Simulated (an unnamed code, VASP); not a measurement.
**ZrO2: VASP beside the unnamed code**

```
Zr O
1.0
    -0.06916    2.56371    2.56371
     2.56371   -0.06916    2.56371
     2.56371    2.56371   -0.06916
Zr O
1 2
Direct
  0.00000 0.00000 0.00000
  0.25151 0.25151 0.25151
  0.74849 0.74849 0.74849
```

Alike in both runs: functional PBEsol; k mesh 8 × 8 × 8; occupations gaussian, width 0.05 eV; no spin polarisation.

The unnamed code relaxed the structure, and its values are those at the end. VASP's run is a single point on that final structure, the one shown.

|  | VASP | unnamed code |
| --- | --- | --- |
| version | VASP 6.6.1 | unnamed code |
| potentials or method | VASP PAW PBE potentials, release 64 (Zr_sv, O), cutoff 600 eV | scalar-relativistic, plane waves, PAW |
| valence electrons in the cell | 24 | 24 |

```csv
,VASP,unnamed code,unnamed code less VASP
gap on the k mesh at the Fermi level (eV),3.13,3.13,+0.005
least direct gap on the mesh (eV),3.50,3.51,+0.003
pressure (GPa),-16.3,-16.4,-0.17
```

VASP's potentials were made for PBE, not for PBEsol. With one functional, cell and mesh, what is left measures potentials, basis and numerics. The unnamed code's warnings: stress scf threshold loose.

How long it took:

- unnamed code: 14 s of wall time on 1 thread of an Arm Neoverse N1, started by `dft run input.yaml --threads 1 --pin off --max-ram 2048MiB --backend cpu --events-out ev --progress --plain --runs-dir out`.

Each time is that of a single run on a host shared with other jobs, which can slow it. The unnamed code's time covers its whole relaxation, of 3 steps. The unnamed code was a development build. These times show the scale of the cost.
